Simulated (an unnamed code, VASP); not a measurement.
**CaF2 in VASP and in the unnamed code**

File INCAR:

```
SYSTEM = CaF2
PREC = Accurate
ENCUT = 600
EDIFF = 1E-6
ISMEAR = -1
SIGMA = 0.02
LREAL = .FALSE.
LASPH = .TRUE.
NELM = 120
ALGO = Normal
ISIF = 2
LWAVE = .FALSE.
LCHARG = .FALSE.
GGA = PS
NBANDS = 19
GGA_COMPAT = .FALSE.
```

Contents of KPOINTS:

```
Automatic mesh
0
G
  8 8 8
  0 0 0
```

Contents of POSCAR:

```
CaF2
1.0
    0.0000000000      2.7221153164      2.7221153164
    2.7221153164      0.0000000000      2.7221153164
    2.7221153164      2.7221153164      0.0000000000
Ca F
1 2
Direct
    0.0000000000      0.0000000000      0.0000000000
    0.2500000000      0.2500000000      0.2500000000
    0.7500000000      0.7500000000      0.7500000000
```

Input for the unnamed code:

```yaml
crystal:
  lattice:
    - [0.0, 2.7221153164, 2.7221153164]
    - [2.7221153164, 0.0, 2.7221153164]
    - [2.7221153164, 2.7221153164, 0.0]
  atoms:
    - { symbol: Ca, position: [0.0, 0.0, 0.0] }
    - { symbol: F, position: [0.25, 0.25, 0.25] }
    - { symbol: F, position: [0.75, 0.75, 0.75] }
kpoints:
  mp_grid: { grid: [8, 8, 8] }
  band_path:
    path:
      - [0.0, 0.0, 0.0]
      - [0.5, 0.0, 0.5]
      - [0.625, 0.25, 0.625]
      - [0.375, 0.375, 0.75]
      - [0.0, 0.0, 0.0]
      - [0.5, 0.5, 0.5]
      - [0.5, 0.25, 0.75]
      - [0.5, 0.0, 0.5]
    npoints: 5
scf:
  occupations: { method: fermi_dirac, width: 0.02 }
hamiltonian:
  xc: pbesol
  pseudopotentials: { kind: all_electron, lapw: { basis_error: 0.001 } }
output:
  forces: true
  stress: true
  eigenvalues: true
```

Change from the starting cell: volume scaled by 0.99.

Alike in both runs: task single point; functional PBEsol; k mesh 8 × 8 × 8; occupations fermi-dirac, width 0.02 eV; no spin polarisation.

|  | VASP | unnamed code |
| --- | --- | --- |
| version | VASP 6.6.1 | unnamed code |
| potentials or method | VASP PAW PBE potentials, release 64 (Ca_sv, F), cutoff 600 eV | all-electron LAPW, scalar-relativistic |

|  | VASP | unnamed code | unnamed code less VASP |
| --- | --- | --- | --- |
| gap on the k mesh at the Fermi level (eV) | 7.15 | 7.16 | +0.011 |
| pressure (GPa) | -0.9 | -1.1 | -0.25 |

VASP's potentials were made for PBE, not for PBEsol. The unnamed code ran all-electron here, and VASP with PAW potentials.

Time and hardware:

|  | VASP | unnamed code |
| --- | --- | --- |
| wall time | not given | 10 s |
| run on | 1 core | 1 thread |
| processor | Intel Xeon 6975P-C (Granite Rapids) | Arm Neoverse V1 |
| launch command | `mpirun -np 1 vasp_std > vasp.out` | `dft run input.yaml --threads 1 --pin off --max-ram 6144MiB --backend cpu --events-out ev --progress --plain --runs-dir out` |

Each time is that of a single run on a host shared with other jobs, which can slow it. A run may also have computed things that aren't shown. The unnamed code was a development build.
